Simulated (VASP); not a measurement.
A run of VASP 6.6.1 is set up as follows.

INCAR

```
SYSTEM = CuO
PREC = Accurate
ENCUT = 520
EDIFF = 1E-7
ISMEAR = -1
SIGMA = 0.02
LREAL = .False.
LASPH = .True.
NELM = 100
ALGO = Normal
ISIF = 2
LWAVE = .False.
LCHARG = .True.
GGA = PE
LELF = .True.
LVHAR = .True.
NBANDS = 25
```

KPOINTS

```
Automatic mesh
0
Gamma
  16 16 8
  0 0 0
```

POSCAR

```
CuO
1.0
    2.3446500000     -1.7134000000      0.0000000000
    2.3446500000      1.7134000000      0.0000000000
   -0.8605500000      0.0000000000      5.0594400000
Cu O
2 2
Direct
    0.0032000000      0.4968000000      0.0000000000
    0.4968000000      0.0032000000      0.5000000000
    0.5714000000      0.4056000000      0.2537000000
    0.4056000000      0.5714000000      0.7537000000
```

Potentials or basis: VASP PAW PBE potentials, release 64 (Cu, O).

The run is started by

```console
$ cat potpaw_PBE.64/Cu/POTCAR potpaw_PBE.64/O/POTCAR > POTCAR
$ mpirun -np 1 vasp_std > vasp.out
```

Estimate the largest force.

0.788 eV/Å.

Predict the band gap on the k mesh.

zero (bands 17 and 18 overlap by 0.72 eV).

Stress tensor (GPa, compression positive):
```
 6.28  0.00 -1.81
 0.00  6.97  0.00
-1.81  0.00  5.81
```

Caveat: the cell stands under pressure; semilocal functionals often make such compounds metallic where correlation or magnetic order opens a gap, which also shifts bond lengths. With open d or f shells a metallic result of PBE can be an artefact of self-interaction; +U or a hybrid may open a gap.

Timing: the PBE single point behind this (4 atoms in its input) needed 5.7 min of wall time on one MPI rank of AMD EPYC 9R45 (Zen 5). The host was shared, so the time is rough.
